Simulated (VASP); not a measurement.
# Ag (R-3m) in VASP: notebook

Ag is run at these levels: PBEsol; tasks: single point.

Everything below comes from runs of VASP 6.6.1. Logs are shortened: lines on timing, memory, paths and dates and some standing lists are left out, and cuts for length are marked.

**1. The cell of the first run**

It takes space group R-3m (No. 166, trigonal). Conventional cell: a = 2.853 Å, b = 2.853 Å, c = 20.947 Å, α = 90.00°, β = 90.00°, γ = 120.00°. Within 3.8 Å of Ag (site symmetry -3m) lie 12 Ag at 2.85 Å. Ag (site symmetry 3m) has 12 Ag at 2.85 Å within 3.8 Å.

**2. Single point, PBEsol**

Contents of INCAR:

```
PREC     = Accurate       # precision mode
ENCUT    = 520            # plane-wave cutoff, eV
EDIFF    = 1E-6           # SCF threshold, eV
ISMEAR   = 0              # smearing method
SIGMA    = 0.1            # smearing width, eV
LREAL    = F              # projectors in reciprocal space
LASPH    = T              # aspherical terms in the spheres
NELM     = 100            # most SCF steps
ALGO     = Fast           # electronic algorithm
ISIF     = 2              # what is computed and relaxed
LWAVE    = F              # write WAVECAR
LCHARG   = T              # write CHGCAR
GGA      = PS             # functional
LELF     = T              # ELF
LVHAR    = T            
NBANDS   = 24             # bands
```

Contents of KPOINTS:

```
Automatic mesh
0
Gamma
  18 18 18
```

Contents of POSCAR:

```
Ag
1.0
    1.4266521769      0.8236780184      6.9822809213
   -1.4266521769      0.8236780184      6.9822809213
    0.0000000000     -1.6473560368      6.9822809213
Ag
3
Direct
    0.0000000000      0.0000000000      0.0000000000
    0.7776883383      0.7776883383      0.7776883383
    0.2223116617      0.2223116617      0.2223116617
```

Potentials or basis: VASP PAW PBE potentials, release 64 (Ag).

Launch:

```console
$ cat potpaw_PBE.64/Ag/POTCAR > POTCAR
$ mpirun -np 1 vasp_std > vasp.out
```

OUTCAR:

```text
PREC = Accurate
   ENCUT = 520
   EDIFF = 1E-6
   ISMEAR = 0
   LREAL = F
   LASPH = T
   NELM = 100
   ISIF = 2
   GGA = PS

 ion  position               nearest neighbor table
   1  0.000  0.000  0.000-   2 2.85   2 2.85   3 2.85   3 2.85   2 2.85   3 2.85
   2  0.778  0.778  0.778-   1 2.85   1 2.85   1 2.85   3 2.85   3 2.85   3 2.85
   3  0.222  0.222  0.222-   1 2.85   1 2.85   1 2.85   2 2.85   2 2.85   2 2.85

  LATTYP: Found a trigonal (rhomboedric) cell.
 ALAT       =     7.1739827694
 COS(alpha) =     0.9209056349

  Lattice vectors:

 A1 = (   1.4266521769,   0.8236780184,   6.9822809213)
 A2 = (  -1.4266521769,   0.8236780184,   6.9822809213)
 A3 = (   0.0000000000,  -1.6473560368,   6.9822809213)

Analysis of symmetry for initial positions (statically):
=====================================================================
 Subroutine PRICEL returns:
 Original cell was already a primitive cell.

 Routine SETGRP: Setting up the symmetry group for a
 trigonal (rhombohedral) supercell.

 Subroutine GETGRP returns: Found 12 space group operations
 (whereof 12 operations were pure point group operations)
 out of a pool of 12 trial point group operations.

The static configuration has the point symmetry D_3d.

Analysis of symmetry for dynamics (positions and initial velocities):
=====================================================================
 Subroutine PRICEL returns:
 Original cell was already a primitive cell.

 Routine SETGRP: Setting up the symmetry group for a
 trigonal (rhombohedral) supercell.

 Subroutine GETGRP returns: Found 12 space group operations
 (whereof 12 operations were pure point group operations)
 out of a pool of 12 trial point group operations.

The dynamic configuration has the point symmetry D_3d.

 Subroutine INISYM returns: Found 12 space group operations
 (whereof 12 operations are pure point group operations),
 and found     1 'primitive' translations

----------------------------------------------------------------------------------------

                                     Primitive cell

  volume of cell :      49.2294

  direct lattice vectors                    reciprocal lattice vectors
     1.426652177  0.823678018  6.982280921     0.350470849  0.202344439  0.047739891
    -1.426652177  0.823678018  6.982280921    -0.350470849  0.202344439  0.047739891
     0.000000000 -1.647356037  6.982280921     0.000000000 -0.404688878  0.047739891

  length of vectors
     7.173982769  7.173982769  7.173982769     0.407495013  0.407495013  0.407495013

  position of ions in fractional coordinates (direct lattice)
     0.000000000  0.000000000  0.000000000
     0.777688338  0.777688338  0.777688338
     0.222311662  0.222311662  0.222311662

  ion indices of the primitive-cell ions
   primitive index   ion index
                 1           1
                 2           2
                 3           3

----------------------------------------------------------------------------------------

 KPOINTS: Automatic mesh

Automatic generation of k-mesh.
 Grid dimensions read from file:
 generate k-points for:   18   18   18

 Generating k-lattice:

  Cartesian coordinates                     Fractional coordinates (reciprocal lattice)
     0.019470603  0.011241358  0.002652216     0.055555556  0.000000000  0.000000000
    -0.019470603  0.011241358  0.002652216     0.000000000  0.055555556  0.000000000
     0.000000000 -0.022482715  0.002652216     0.000000000  0.000000000  0.055555556

  Length of vectors
     0.022638612  0.022638612  0.022638612

  Shift w.r.t. Gamma in fractional coordinates (k-lattice)
     0.000000000  0.000000000  0.000000000

 Subroutine IBZKPT returns following result:
 ===========================================

 Found    580 irreducible k-points:

 Following reciprocal coordinates:
            Coordinates               Weight
  0.000000  0.000000  0.000000      1.000000
  0.055556  0.000000 -0.000000      6.000000
  0.111111  0.000000 -0.000000      6.000000
  0.166667  0.000000 -0.000000      6.000000
  0.222222  0.000000  0.000000      6.000000
  0.277778  0.000000 -0.000000      6.000000
[... 16 lines left out ...]
 -0.277778  0.055556  0.000000     12.000000
 -0.222222  0.055556 -0.000000     12.000000
 [... further k-points ...]
   k-points           NKPTS =    580   k-points in BZ     NKDIM =    580   number of bands    NBANDS=     24
   number of dos      NEDOS =    301   number of ions     NIONS =      3
   total plane-waves  NPLWV = 157464
   dimension x,y,z NGX =    54 NGY =   54 NGZ =   54
   dimension x,y,z NGXF=   108 NGYF=  108 NGZF=  108
   ions per type =               3
   NGX,Y,Z   is equivalent  to a cutoff of  12.51, 12.51, 12.51 a.u.
   NGXF,Y,Z  is equivalent  to a cutoff of  25.03, 25.03, 25.03 a.u.
 SYSTEM =  unknown system
   PREC   = accura    normal or accurate (medium, high low for compatibility)
   ISTART =      0    job   : 0-new  1-cont  2-samecut
   ICHARG =      2    charge: 1-file 2-atom 10-const
   ISPIN  =      1    spin polarized calculation?
   LNONCOLLINEAR =      F non collinear calculations
   LSORBIT =      F    spin-orbit coupling
   LASPH  =      T    aspherical Exc in radial PAW
   ENCUT  =  520.0 eV  38.22 Ry    6.18 a.u.  13.34 13.34 13.34*2*pi/ulx,y,z
   NELM   =    100;   NELMIN=  2; NELMDL= -5     # of ELM steps
   EDIFF  = 0.1E-05   stopping-criterion for ELM
   LREAL  =      F    real-space projection
   EDIFFG = 0.1E-04   stopping-criterion for IOM
   NSW    =      0    number of steps for IOM
   IBRION =     -1    ionic relax: 0-MD 1-quasi-New 2-CG
   NFREE  =      0    steps in history (QN), initial steepest desc. (CG)
   ISIF   =      2    stress and relaxation
   ISYM   =      2    0-nonsym 1-usesym 2-fastsym
   POTIM  = 0.5000    time-step for ionic-motion
   TEBEG  =    0.0;   TEEND  =   0.0 temperature during run
   PSTRESS=    0.0 pullay stress
   NELECT =      33.0000    total number of electrons
   NUPDOWN=      -1.0000    fix difference up-down
   EMIN   =  10.00;   EMAX   =-10.00  energy-range for DOS
   EFERMI =   0.00;   METHOD = LEGACY
   ISMEAR =     0;   SIGMA  =   0.10  broadening in eV -4-tet -1-fermi 0-gaus
   EFERMI_NEDOS =   21; number of points for ismear=-14 and -15
   IALGO  =     68    algorithm
   IMIX   =      4    mixing-type and parameters
     AMIX     =   0.40;   BMIX     =  1.00
     AMIX_MAG =   1.60;   BMIX_MAG =  1.00
  volume/ion in A,a.u.               =      16.41       110.74
  Fermi-wavevector in a.u.,A,eV,Ry     =   1.432753  2.707511 27.929796  2.052782
  Thomas-Fermi vector in A             =   2.552346
   LORBIT       =      0    0 simple, 1 ext, 2 COOP (PROOUT), +10 PAW based schemes
   GGA     = PS    functional components
   LHFCALC =     F    Hartree Fock is set to
   AEXX    =    0.0000 exact exchange contribution
   IVDW    =     0    specifies the selected vdW correction
   LEPSILON=     F    determine dielectric tensor
   LRPA    =     F    only Hartree local field effects (RPA)
 non-spin polarized calculation
 RMM-DIIS sequential band-by-band and
 Gauss-broadening in eV      SIGMA  =   0.10
  energy-cutoff  :      520.00
  volume of cell :       49.23
 maximum number of plane-waves:      1344
 NGX is ok and might be reduce to    54

 number of electron      33.0000005 magnetization

 Free energy of the ion-electron system (eV)
  ---------------------------------------------------
  ext. energy  EPLUGINS =         0.00000000
  ---------------------------------------------------
  free energy    TOTEN  =        -9.91540816 eV

  energy without entropy =       -9.91143404  energy(sigma->0) =       -9.91342110

 E-fermi :   8.7403     XC(G=0): -12.6415

 val. band max:        8.7368135948   @ k =  -0.3889   0.5000   0.1111
 cond. band min:       8.7449893047   @ k =   0.4444   0.2778   0.0000
 fundamental gap:      0.0081757099
 Fermi energy:         8.7402938851

 k-point     1 :       0.0000    0.0000    0.0000
  band No.  band energies     occupation
      1       0.6562      2.00000
      2       2.2500      2.00000
      3       2.2604      2.00000
      4       3.8434      2.00000
      5       3.8434      2.00000
      6       3.8609      2.00000
[... 16 lines left out ...]
     23      25.9492      0.00000
     24      27.4094      0.00000

 k-point     2 :       0.0556    0.0000   -0.0000
  band No.  band energies     occupation
      1       0.7462      2.00000
      2       2.3161      2.00000
      3       2.3260      2.00000
      4       3.8068      2.00000
      5       3.8194      2.00000
      6       3.8854      2.00000
[... 16 lines left out ...]
     23      25.8405      0.00000
     24      26.6981      0.00000

 k-point     3 :       0.1111    0.0000   -0.0000
  band No.  band energies     occupation
      1       1.0082      2.00000
      2       2.4983      2.00000
      3       2.5069      2.00000
      4       3.6880      2.00000
      5       3.7221      2.00000
      6       3.9165      2.00000
[... 16 lines left out ...]
     23      25.4062      0.00000
     24      25.8693      0.00000

 k-point     4 :       0.1667    0.0000   -0.0000
  band No.  band energies     occupation
      1       1.4129      2.00000
      2       2.7288      2.00000
      3       2.7418      2.00000
      4       3.4703      2.00000
      5       3.6039      2.00000
      6       3.7421      2.00000
[... 16 lines left out ...]
     23      24.8692      0.00000
     24      25.1457      0.00000

 k-point     5 :       0.2222    0.0000    0.0000
  band No.  band energies     occupation
      1       1.8840      2.00000
      2       2.8249      2.00000
      3       2.9039      2.00000
      4       3.2129      2.00000
      5       3.4565      2.00000
      6       3.6817      2.00000
[... 16 lines left out ...]
     23      23.7959      0.00000
     24      23.9331      0.00000

 k-point     6 :       0.2778    0.0000   -0.0000
  band No.  band energies     occupation
      1       2.2492      2.00000
      2       2.7243      2.00000
      3       2.8472      2.00000
      4       3.0303      2.00000
      5       3.2678      2.00000
      6       3.8289      2.00000
[... 16 lines left out ...]
     23      22.2495      0.00000
     24      22.8366      0.00000
[... 379 lines left out ...]
 k-point    21 :      -0.3889    0.0556    0.0000
  band No.  band energies     occupation
      1       2.2319      2.00000
      2       2.4909      2.00000
      3       2.5792      2.00000
      4       2.7888      2.00000
      5       2.9180      2.00000
      6       3.8623      2.00000
[... 16 lines left out ...]
     23      20.4767      0.00000
     24      21.0326      0.00000

 k-point    22 :      -0.3333    0.0556    0.0000
  band No.  band energies     occupation
      1       2.3402      2.00000
      2       2.5754      2.00000
      3       2.6920      2.00000
      4       2.8722      2.00000
      5       3.0203      2.00000
      6       3.9159      2.00000
[... 16 lines left out ...]
     23      20.8630      0.00000
     24      21.1954      0.00000

 k-point    23 :      -0.2778    0.0556    0.0000
  band No.  band energies     occupation
      1       2.3892      2.00000
      2       2.7048      2.00000
      3       2.8034      2.00000
      4       3.0030      2.00000
      5       3.1515      2.00000
      6       3.8746      2.00000
[... 16 lines left out ...]
     23      21.4799      0.00000
     24      21.7498      0.00000

 k-point    24 :      -0.2222    0.0556   -0.0000
  band No.  band energies     occupation
      1       2.1537      2.00000
      2       2.8478      2.00000
      3       2.9350      2.00000
      4       3.1492      2.00000
      5       3.3114      2.00000
      6       3.6696      2.00000
[... 16 lines left out ...]
     23      22.3183      0.00000
     24      23.0993      0.00000

 [... further k-points ...]

------------------------ aborting loop because EDIFF is reached ----------------------------------------

  FORCE on cell =-STRESS in cart. coord.  units (eV):
  Direction    XX          YY          ZZ          XY          YZ          ZX
  --------------------------------------------------------------------------------------
  -------------------------------------------------------------------------------------
  Total        0.5530813      0.5530813      0.5540844      0.0000000      0.0000000      0.0000000
  in kB       18.0001207     18.0001207     18.0327655      0.0000000      0.0000000      0.0000000
  external PRESSURE =      18.0110023 kB  Pullay stress =       0.0000000 kB

 VOLUME and BASIS-vectors are now :
 -----------------------------------------------------------------------------
  energy-cutoff  :      520.00
  volume of cell :       49.23
      direct lattice vectors                 reciprocal lattice vectors
     1.426652177  0.823678018  6.982280921     0.350470849  0.202344439  0.047739891
    -1.426652177  0.823678018  6.982280921    -0.350470849  0.202344439  0.047739891
     0.000000000 -1.647356037  6.982280921     0.000000000 -0.404688878  0.047739891

 POSITION                                       TOTAL-FORCE (eV/Angst)
 -----------------------------------------------------------------------------------
      0.00000      0.00000      0.00000         0.000000      0.000000      0.000000
      0.00000      0.00000     16.29012        -0.000000     -0.000000      0.000778
      0.00000      0.00000      4.65673        -0.000000      0.000000     -0.000778
 -----------------------------------------------------------------------------------
    total drift:                                0.000000     -0.000000      0.000000

  FREE ENERGIE OF THE ION-ELECTRON SYSTEM (eV)
  ---------------------------------------------------
  free  energy   TOTEN  =        -9.9154081637 eV

  energy  without entropy=       -9.9114340435  energy(sigma->0) =       -9.91342110
```

It took 26 min on 1 thread of Intel Xeon 6975P-C (Granite Rapids), shared host; peak memory 0.78 GiB.

Results:

| Quantity | Value |
| --- | --- |
| Free energy | -9.9154 eV |
| Pressure | 1.8 GPa |
| Band gap on the k mesh | zero (an odd number of electrons rules out a gap without spin polarisation) |

Caveat: the PAW data sets were made with another functional, which shifts forces and pressure a little.

[end of part 1 of 2]
